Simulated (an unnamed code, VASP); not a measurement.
TaAs: VASP beside the unnamed code

File INCAR:

```
SYSTEM = TaAs
  PREC = Accurate
  ENCUT = 500
  EDIFF = 1E-7
  ISMEAR = 0
  SIGMA = 0.1
  LREAL = .FALSE.
  LASPH = .TRUE.
  NELM = 120
  ALGO = Normal
  ISIF = 3
  LWAVE = .FALSE.
  LCHARG = .FALSE.
  GGA = PS
  IBRION = 2
  NSW = 80
  EDIFFG = -0.05
  GGA_COMPAT = .FALSE.
  NELMIN = 4
```

File KPOINTS:

```
Automatic mesh
0
G
  8 8 8
  0 0 0
```

Contents of POSCAR:

```
TaAs
1.0
    0.0000000000      2.4720762307      2.4720762307
    2.4720762307      0.0000000000      2.4720762307
    2.4720762307      2.4720762307      0.0000000000
Ta As
1 1
Direct
    0.5000000000      0.5000000000      0.5000000000
    0.0000000000      0.0000000000      0.0000000000
```

Input for the unnamed code:

```yaml
crystal:
  lattice:
    - [0.0, 2.4720762307, 2.4720762307]
    - [2.4720762307, 0.0, 2.4720762307]
    - [2.4720762307, 2.4720762307, 0.0]
  atoms:
    - { symbol: Ta, position: [0.5, 0.5, 0.5] }
    - { symbol: As, position: [0.0, 0.0, 0.0] }
basis:
  ecutwfc: 420
kpoints:
  mp_grid: { grid: [8, 8, 8] }
hamiltonian:
  xc: pbesol
scf:
  occupations: { method: gaussian, width: 0.1 }
output:
  forces: true
  stress: true
  eigenvalues: true
relax:
  adjacent_minimum: "off"
  f_tol: 0.05
  max_steps: 60
  cell: { stress_tol: 0.5 }
```

Alike in both runs: task relaxation of cell and atoms; functional PBEsol; k mesh 8 × 8 × 8; occupations gaussian, width 0.1 eV; no spin polarisation.

```csv
,VASP,unnamed code
version,VASP 6.6.1,unnamed code
potentials or method,"VASP PAW PBE potentials, release 64 (Ta_pv, As), cutoff 500 eV","scalar-relativistic, plane waves, PAW"
valence electrons in the cell,16,28
```

|  | VASP | unnamed code | unnamed code less VASP |
| --- | --- | --- | --- |
| gap on the k mesh at the Fermi level, each at its own relaxed structure (eV) | none | none | - |
| relaxed volume (Å³/atom) | 17.71 | 17.65 | -0.067 |
| relaxed cell length with the largest relative difference (Å) | 3.686 | 3.682 | -0.0046 |

VASP's potentials were made for PBE, not for PBEsol. A gap of «none» marks a metal or a gap that the smearing closes. VASP's potentials hold 16 valence electrons a cell and the unnamed code's 28, so a difference there can come from the potentials and not from the codes.

Spin-orbit coupling is off throughout. Noted on VASP's run: the volume moved by over 15 %; too few bands were computed for a metal, which touches its energy and stress.

Run times:

|  | VASP | unnamed code |
| --- | --- | --- |
| wall time | not given | 11 s |
| run on | 1 core | 1 thread |
| processor | Intel Xeon 6975P-C (Granite Rapids) | virtual AMD Turin (Zen 5) |
| launch command | `mpirun -np 1 vasp_std > vasp.out` | `dft run input.yaml --threads 1 --pin off --max-ram 2560MiB --backend cpu --events-out ev --progress --plain --runs-dir out` |

Each time is that of a single run on a host shared with other jobs, which can slow it. The unnamed code's time covers its whole relaxation, of 6 steps. The unnamed code was a development build.
